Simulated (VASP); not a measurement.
# AlAs in VASP: further runs, part 2 of 2

VASP 6.6.1. Earlier steps stand in the parts before.

## (3) Single point, PBE+D3(BJ) (layers slid over each other)

File INCAR:

```
SYSTEM = AlAs
ALGO = Normal ; DIPOL = 0.5 0.5 0.366
EDIFF = 1E-6 ; ENCUT = 400
GGA = PE ; GGA_COMPAT = .False.
IDIPOL = 3 ; ISIF = 2
ISMEAR = 0 ; IVDW = 12
LASPH = .True. ; LCHARG = .False.
LDIPOL = .True. ; LREAL = .False.
LWAVE = .False. ; NBANDS = 16
NELM = 120 ; NELMDL = -8
PREC = Accurate ; SIGMA = 0.05
```

File KPOINTS:

```
k-points
0
Gamma
  9 9 1
  0 0 0
```

File POSCAR:

```
AlAs
1.0
    4.0381638309      0.0000000000      0.0000000000
   -2.0190819154      3.4971524622      0.0000000000
    0.0000000000      0.0000000000     18.4172773539
Al As
2 2
Direct
    0.3333333333      0.6666666667      0.2692384212
    0.3333333333      1.6666666667      0.4879807792
    0.6666666667      0.3333333333      0.2443357894
    0.6666666667      1.3333333333      0.4630781474
```

Potentials or basis: VASP PAW PBE potentials, release 64 (Al, As).

The run is started by

```
cat potpaw_PBE.64/Al/POTCAR potpaw_PBE.64/As/POTCAR > POTCAR
mpirun -np 1 vasp_std > vasp.out
```

Run time: 29 s. Hardware: 1 thread of Intel Xeon 6975P-C (Granite Rapids), shared host; peak memory 0.29 GiB.

It converged, with:

```
Free energy                : -17.3832 eV
Largest force              : 0.149 eV/Å
Band gap on the k mesh     : 0.67 eV
Dispersion energy per atom : -0.184 eV
```

Forces in eV/Å, atoms in the order of the input:
```
Al   0.000  0.000 -0.036
Al   0.000  0.000  0.149
As   0.000  0.000 -0.140
As   0.000  0.000  0.027
```

Levels at points of the mesh, in eV from the valence-band top:
```tsv
k point	band 4	band 5	band 6	band 7	band 8	band 9	band 10	band 11	band 12	band 13
(0.00, 0.00, 0.00)	-2.00	-1.58	-1.58	-0.82	-0.82	0.68	1.71	2.80	3.71	3.71
```

Caveat: the cell differs from its parent crystal (layers slid over each other).

## (4) Single point, PBE+D3(BJ) (layers slid over each other)

File INCAR:

```
SYSTEM = AlAs
  PREC = Accurate
  ENCUT = 400
  EDIFF = 1E-6
  ISMEAR = 0
  SIGMA = 0.05
  LREAL = .False.
  LASPH = .True.
  NELM = 120
  ALGO = Normal
  ISIF = 2
  LWAVE = .False.
  LCHARG = .False.
  LDIPOL = .True.
  IDIPOL = 3
  DIPOL = 0.5 0.5 0.366
  GGA = PE
  IVDW = 12
  NBANDS = 16
  GGA_COMPAT = .False.
  NELMDL = -8
```

File KPOINTS:

```
Automatic mesh
0
Gamma
  9 9 1
  0 0 0
```

File POSCAR:

```
AlAs
1.0
    4.0381638309      0.0000000000      0.0000000000
   -2.0190819154      3.4971524622      0.0000000000
    0.0000000000      0.0000000000     18.4172773539
Al As
2 2
Direct
    0.3333333333      0.6666666667      0.2692384212
    0.6666666667      1.3333333333      0.4879807792
    0.6666666667      0.3333333333      0.2443357894
    1.0000000000      1.0000000000      0.4630781474
```

The run is started by

```
cat potpaw_PBE.64/Al/POTCAR potpaw_PBE.64/As/POTCAR > POTCAR
mpirun -np 1 vasp_std > vasp.out
```

Run time: 29 s. Hardware: 1 thread of Intel Xeon 6975P-C (Granite Rapids), shared host; peak memory 0.29 GiB.

It converged, with:

- Free energy: -17.5376 eV
- Largest force: 0.136 eV/Å
- Band gap on the k mesh: 1.30 eV (least direct gap 1.62 eV)
- Dispersion energy per atom: -0.185 eV

Forces on the atoms (eV/Å):
```
Al   0.000  0.000  0.136
Al   0.000  0.000 -0.081
As   0.000  0.000  0.016
As   0.000  0.000 -0.072
```

Levels at points of the mesh, in eV from the valence-band top:
```
           k point  band 6  band 7  band 8  band 9  band 10  band 11
(0.00, 0.00, 0.00)   -1.07   -0.43   -0.43    1.30     2.03     3.27
```

Caveat: the cell differs from its parent crystal (layers slid over each other).

## (5) Single point, PBE+D3(BJ)

File INCAR:

```
SYSTEM = AlAs
PREC = Accurate
ENCUT = 400
EDIFF = 1E-6
ISMEAR = 0
SIGMA = 0.05
LREAL = .False.
LASPH = .True.
NELM = 120
ALGO = Normal
ISIF = 2
LWAVE = .False.
LCHARG = .False.
LDIPOL = .True.
IDIPOL = 3
DIPOL = 0.5 0.5 0.366
GGA = PE
IVDW = 12
NBANDS = 16
GGA_COMPAT = .False.
NELMDL = -8
```

File KPOINTS:

```
regular mesh
0
Gamma
  9 9 1
  0 0 0
```

File POSCAR:

```
AlAs
1.0
    4.0381638309      0.0000000000      0.0000000000
   -2.0190819154      3.4971524622      0.0000000000
    0.0000000000      0.0000000000     18.4172773539
Al As
2 2
Direct
    0.3333333333      0.6666666667      0.2692384212
    0.0000000000      1.0000000000      0.4879807792
    0.6666666667      0.3333333333      0.2443357894
    0.3333333333      0.6666666667      0.4630781474
```

Potentials or basis: VASP PAW PBE potentials, release 64 (Al, As).

The run is started by

```
cat potpaw_PBE.64/Al/POTCAR potpaw_PBE.64/As/POTCAR > POTCAR
mpirun -np 1 vasp_std > vasp.out
```

OUTCAR:

```text
SYSTEM = AlAs
   PREC = Accurate
   ENCUT = 400
   EDIFF = 1E-6
   ISMEAR = 0
   LREAL = .False.
   LASPH = .True.
   NELM = 120
   ISIF = 2
   GGA = PE
   IVDW = 12
   NELMDL = -8
 IVDW          = 12

 ion  position               nearest neighbor table
   1  0.333  0.667  0.269-   3 2.38   3 2.38   3 2.38
   2  0.000  0.000  0.488-   4 2.38   4 2.38   4 2.38
   3  0.667  0.333  0.244-   1 2.38   1 2.38   1 2.38
   4  0.333  0.667  0.463-   2 2.38   2 2.38   2 2.38

  LATTYP: Found a hexagonal cell.
 ALAT       =     4.0381638309
 C/A-ratio  =     4.5608048918

  Lattice vectors:

 A1 = (   4.0381638309,   0.0000000000,   0.0000000000)
 A2 = (  -2.0190819154,   3.4971524622,   0.0000000000)
 A3 = (   0.0000000000,   0.0000000000,  18.4172773539)

Analysis of symmetry for initial positions (statically):
=====================================================================
 Subroutine PRICEL returns:
 Original cell was already a primitive cell.

 Routine SETGRP: Setting up the symmetry group for a
 hexagonal supercell.

 Subroutine GETGRP returns: Found  6 space group operations
 (whereof  6 operations were pure point group operations)
 out of a pool of 24 trial point group operations.

The static configuration has the point symmetry C_3v.

Analysis of symmetry for dynamics (positions and initial velocities):
=====================================================================
 Subroutine PRICEL returns:
 Original cell was already a primitive cell.

 Routine SETGRP: Setting up the symmetry group for a
 hexagonal supercell.

 Subroutine GETGRP returns: Found  6 space group operations
 (whereof  6 operations were pure point group operations)
 out of a pool of 24 trial point group operations.

The dynamic configuration has the point symmetry C_3v.

 Subroutine INISYM returns: Found  6 space group operations
 (whereof  6 operations are pure point group operations),
 and found     1 'primitive' translations

[... 110 lines left out ...]
   GGA     = PE    functional components
   LHFCALC =     F    Hartree Fock is set to
   AEXX    =    0.0000 exact exchange contribution
   IVDW    =    12    specifies the selected vdW correction
   LEPSILON=     F    determine dielectric tensor
   LRPA    =     F    only Hartree local field effects (RPA)
 non-spin polarized calculation
 Gauss-broadening in eV      SIGMA  =   0.05
  energy-cutoff  :      400.00
  volume of cell :      260.09
 maximum number of plane-waves:      4789
 NGX is ok and might be reduce to    28
   NGX = 13   NGY = 13   NGZ = 61

 number of electron      16.0000000 magnetization

 dipolmoment           0.000000      0.000000     -0.152455 electrons x Angstroem

 Free energy of the ion-electron system (eV)
  ---------------------------------------------------
  ext. energy  EPLUGINS =         0.00000000
  ---------------------------------------------------
  free energy    TOTEN  =       -16.87839827 eV

  energy without entropy =      -16.87839827  energy(sigma->0) =      -16.87839827

 E-fermi :  -1.3116     XC(G=0):  -4.0580

 val. band max:       -1.5572008401   @ k =   0.3333   0.3333   0.0000
 cond. band min:      -0.7634421650   @ k =   0.0000   0.0000   0.0000
 fundamental gap:      0.7937586751
 Fermi energy:        -1.3115994595

 k-point     1 :       0.0000    0.0000    0.0000
  band No.  band energies     occupation
      1     -13.5754      2.00000
      2     -12.3883      2.00000
      3      -5.0785      2.00000
      4      -3.3092      2.00000
      5      -3.2145      2.00000
      6      -3.2145      2.00000
[... 205 lines left out ...]
      3      -7.5919      2.00000
      4      -6.4654      2.00000
      5      -5.8836      2.00000
      6      -4.7375      2.00000
[... 8 lines left out ...]
     15       4.6005      0.00000
     16       4.8744      0.00000

------------------------ aborting loop because EDIFF is reached ----------------------------------------

 vacuum level on the upper side and lower side of the slab       (xc-potential included)        -0.962         0.922

 Edisp (eV)   -0.73494

 E8    (eV) :    -0.3307

  FORCE on cell =-STRESS in cart. coord.  units (eV):
  Direction    XX          YY          ZZ          XY          YZ          ZX
  --------------------------------------------------------------------------------------
  -------------------------------------------------------------------------------------
  Total       0.25217     0.25217    -1.09232     0.00000    -0.00000     0.00000
  in kB       1.55338     1.55338    -6.72877     0.00000    -0.00000     0.00000
  external pressure =       -1.21 kB  Pullay stress =        0.00 kB

 VOLUME and BASIS-vectors are now :
 -----------------------------------------------------------------------------
  energy-cutoff  :      400.00
  volume of cell :      260.09
      direct lattice vectors                 reciprocal lattice vectors
     4.038163831  0.000000000  0.000000000     0.247637303  0.142973464  0.000000000
    -2.019081915  3.497152462  0.000000000     0.000000000  0.285946927  0.000000000
     0.000000000  0.000000000 18.417277354     0.000000000  0.000000000  0.054296842

 POSITION                                       TOTAL-FORCE (eV/Angst)
 -----------------------------------------------------------------------------------
     -0.00000      2.33143      4.95864         0.000000     -0.000000      0.311703
      0.00000      0.00000      8.98728        -0.000000     -0.000000     -0.048439
      2.01908      1.16572      4.50000        -0.000000     -0.000000     -0.014031
     -0.00000      2.33143      8.52864        -0.000000      0.000000     -0.249233
 -----------------------------------------------------------------------------------
    total drift:                                0.000000     -0.000000     -0.000247

  FREE ENERGIE OF THE ION-ELECTRON SYSTEM (eV)
  ---------------------------------------------------
  free  energy   TOTEN  =       -17.6133356390 eV

  energy  without entropy=      -17.6133356390  energy(sigma->0) =      -17.61333564

 vacuum level on the upper side and lower side of the slab         2.114         4.078
```

Run time: 30 s. Hardware: 1 thread of Intel Xeon 6975P-C (Granite Rapids), shared host; peak memory 0.29 GiB.

Results:

```
Free energy                : -17.6133 eV
Largest force              : 0.312 eV/Å
Band gap on the k mesh     : 0.79 eV (least direct gap 1.00 eV)
Dispersion energy per atom : -0.184 eV
```

Forces on the atoms (eV/Å):
```
Al   0.000  0.000  0.312
Al   0.000  0.000 -0.048
As   0.000  0.000 -0.014
As   0.000  0.000 -0.249
```

## (6) The runs side by side

| cell | gap on the mesh (eV) | largest force (eV/Å) |
| --- | --- | --- |
| as given, atomic positions A | 0.79 | 0.31 |
| as given, atomic positions B | 0.67 | 0.15 |
| as given, atomic positions C | 1.30 | 0.14 |

Alike in all rows: task single point; level PBE+D3(BJ); potentials or basis VASP PAW PBE potentials, release 64 (Al, As); no spin polarisation; k mesh 9 × 9 × 1; cutoff (eV) 400; smearing gaussian 0.05 eV.

Total energies depend on the potentials used, so only differences within one code and one set of settings carry meaning.
